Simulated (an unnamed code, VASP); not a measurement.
## One calculation of GaP4, two programs

```
CELL_PARAMETERS angstrom
4.83206 0.00000 0.00000
0.00000 4.83206 0.00000
0.00000 0.00000 4.31126
ATOMIC_POSITIONS crystal
Ga 0.00000 0.00000 0.00000
P 0.79355 0.50000 0.00000
P 0.20645 0.50000 0.00000
P 0.50000 0.79355 0.00000
P 0.50000 0.20645 0.00000
```

Alike in both runs: task relaxation of cell and atoms; functional PBE; k mesh 4 × 4 × 4; occupations gaussian, width 0.1 eV; no spin polarisation.

```csv
,VASP,unnamed code
version,VASP 6.6.1,unnamed code
potentials or method,"VASP PAW PBE potentials, release 64 (Ga_d, P), cutoff 600 eV","scalar-relativistic, plane waves, PAW"
valence electrons in the cell,33,33
```

```csv
,VASP,unnamed code,unnamed code less VASP
"gap on the k mesh at the Fermi level, each at its own relaxed structure (eV)",none,none,-
relaxed volume (Å³/atom),24.24,16.45,-7.787
relaxed cell length with the largest relative difference (Å),4.017,2.583,-1.4339
```

A gap of «none» marks a metal or a gap that the smearing closes. One of these differences is far larger than is usual between the two programs; its cause wasn't traced.

The k mesh is coarse, so the values compare programs but aren't converged. Noted on VASP's run: the volume moved by over 15 %.

Run times:

- unnamed code: 63 s of wall time on 1 thread of an Arm Neoverse V1, started by `dft run input.yaml --threads 1 --pin off --max-ram 2560MiB --backend cpu --events-out ev --progress --plain --runs-dir out`.

Each run was timed once on a host shared with other jobs, which can slow it. The unnamed code's time covers its whole relaxation, of 17 steps. The unnamed code was a development build.
